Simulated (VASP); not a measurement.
Input of a VASP 6.6.1 run:

INCAR

```
SYSTEM = Sb
ALGO = Normal
DIPOL = 0.5 0.5 0.317
EDIFF = 1E-6
ENCUT = 400
GGA = PE
GGA_COMPAT = .FALSE.
IDIPOL = 3
ISIF = 2
ISMEAR = 0
IVDW = 12
LASPH = .TRUE.
LCHARG = .TRUE.
LDIPOL = .TRUE.
LELF = .TRUE.
LREAL = .FALSE.
LVACPOTAV = .TRUE.
LVHAR = .TRUE.
LWAVE = .FALSE.
NBANDS = 22
NELM = 120
NELMDL = -8
PREC = Accurate
SIGMA = 0.04
```

KPOINTS

```
k-points
0
G
  12 12 1
  0 0 0
```

Contents of POSCAR:

```
Sb
1.0
    4.0960309279      0.0000000000      0.0000000000
   -2.0480154639      3.5472668382      0.0000000000
    0.0000000000      0.0000000000     26.8700000000
Sb
2
Direct
    0.3333333333      0.6666666667      0.2867814611
    0.6666666667      0.3333333333      0.3478301642
```

Potentials or basis: VASP PAW PBE potentials, release 64 (Sb_d_GW).

The run is started by

```sh
$ cat potpaw_PBE.64/Sb_d_GW/POTCAR > POTCAR
$ mpirun -np 1 vasp_std > vasp.out
```

(1) What does it give for the dispersion energy per atom?

(2) Estimate the band gap on the k mesh.

## Answers

(1) -0.233 eV.

(2) 1.25 eV (least direct gap 1.63 eV).

Caveat: spin-orbit coupling is left out, which moves the levels of the heavy elements.

Cost: the PBE+D3(BJ) single point behind this (2 atoms in its input) needed 93 s (wall time) on one MPI rank of AMD EPYC 9R45 (Zen 5). The host was shared with other jobs.
